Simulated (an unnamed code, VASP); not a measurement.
**B: VASP beside the unnamed code**

The input INCAR:

```
SYSTEM = B
  ALGO = Normal
  EDIFF = 1E-7
  ENCUT = 520
  ISIF = 2
  ISMEAR = 0
  LASPH = .True.
  LCHARG = .False.
  LREAL = .False.
  LWAVE = .False.
  NBANDS = 30
  NELM = 100
  PREC = Accurate
  SIGMA = 0.1
```

The input KPOINTS:

```
k-points
0
Gamma
  6 6 6
  0 0 0
```

File POSCAR:

```
B
1.0
    2.4491963900      1.4140442000      4.1747204400
   -2.4491963900      1.4140442000      4.1747204400
    0.0000000000     -2.8280883900      4.1747204400
B
12
Direct
    0.0099700400      0.6542851200      0.0099700400
    0.0099700400      0.0099700400      0.6542851200
    0.6542851200      0.0099700400      0.0099700400
    0.3457148800      0.9900299600      0.9900299600
    0.9900299600      0.3457148800      0.9900299600
    0.9900299600      0.9900299600      0.3457148800
    0.2205655700      0.6316348300      0.2205655700
    0.2205655700      0.2205655700      0.6316348300
    0.6316348300      0.2205655700      0.2205655700
    0.3683651700      0.7794344300      0.7794344300
    0.7794344300      0.3683651700      0.7794344300
    0.7794344300      0.7794344300      0.3683651700
```

Input for the unnamed code:

```yaml
crystal:
  lattice:
    - [2.44919639, 1.4140442, 4.17472044]
    - [-2.44919639, 1.4140442, 4.17472044]
    - [0.0, -2.82808839, 4.17472044]
  atoms:
    - { symbol: B, position: [0.00997004, 0.65428512, 0.00997004] }
    - { symbol: B, position: [0.00997004, 0.00997004, 0.65428512] }
    - { symbol: B, position: [0.65428512, 0.00997004, 0.00997004] }
    - { symbol: B, position: [0.34571488, 0.99002996, 0.99002996] }
    - { symbol: B, position: [0.99002996, 0.34571488, 0.99002996] }
    - { symbol: B, position: [0.99002996, 0.99002996, 0.34571488] }
    - { symbol: B, position: [0.22056557, 0.63163483, 0.22056557] }
    - { symbol: B, position: [0.22056557, 0.22056557, 0.63163483] }
    - { symbol: B, position: [0.63163483, 0.22056557, 0.22056557] }
    - { symbol: B, position: [0.36836517, 0.77943443, 0.77943443] }
    - { symbol: B, position: [0.77943443, 0.36836517, 0.77943443] }
    - { symbol: B, position: [0.77943443, 0.77943443, 0.36836517] }
basis:
  ecutwfc: 420
kpoints:
  mp_grid: { grid: [6, 6, 6] }
hamiltonian:
  xc: lda
  pseudopotentials: { kind: paw, paw: { folder: soft_1 } }
scf:
  occupations: { method: gaussian, width: 0.1 }
output:
  forces: true
  stress: true
  eigenvalues: true
```

Alike in both runs: task single point; functional LDA; k mesh 6 × 6 × 6; occupations gaussian, width 0.1 eV; no spin polarisation.

|  | VASP | unnamed code |
| --- | --- | --- |
| version | VASP 6.6.1 | unnamed code |
| potentials or method | VASP PAW LDA potentials, release 64 (B), cutoff 520 eV | scalar-relativistic, plane waves, PAW |
| valence electrons in the cell | 36 | 36 |

```csv
,VASP,unnamed code,unnamed code less VASP
gap on the k mesh at the Fermi level (eV),1.51,1.51,+0.002
least direct gap on the mesh (eV),1.86,1.86,+0.002
pressure (GPa),-7.2,-7.5,-0.32
rms of the force components (eV/Å),0.080,0.088,+0.0074
```

LDA's correlation is that of Perdew and Zunger in VASP and of Perdew and Wang (1992) in the unnamed code. Atom by atom the forces differ by 0.009 eV/Å (rms over components).

Run times:

- unnamed code: 0.99 s of wall time on 8 threads of an Intel Xeon 6975P-C (Granite Rapids), started by `dft run input.yaml --threads 8 --pin off --max-ram 20480MiB --backend cpu --events-out ev --progress --plain --runs-dir out`.

Each run was timed once on a shared host, so it is rough. A run may also have computed things that aren't shown. The unnamed code was a development build.
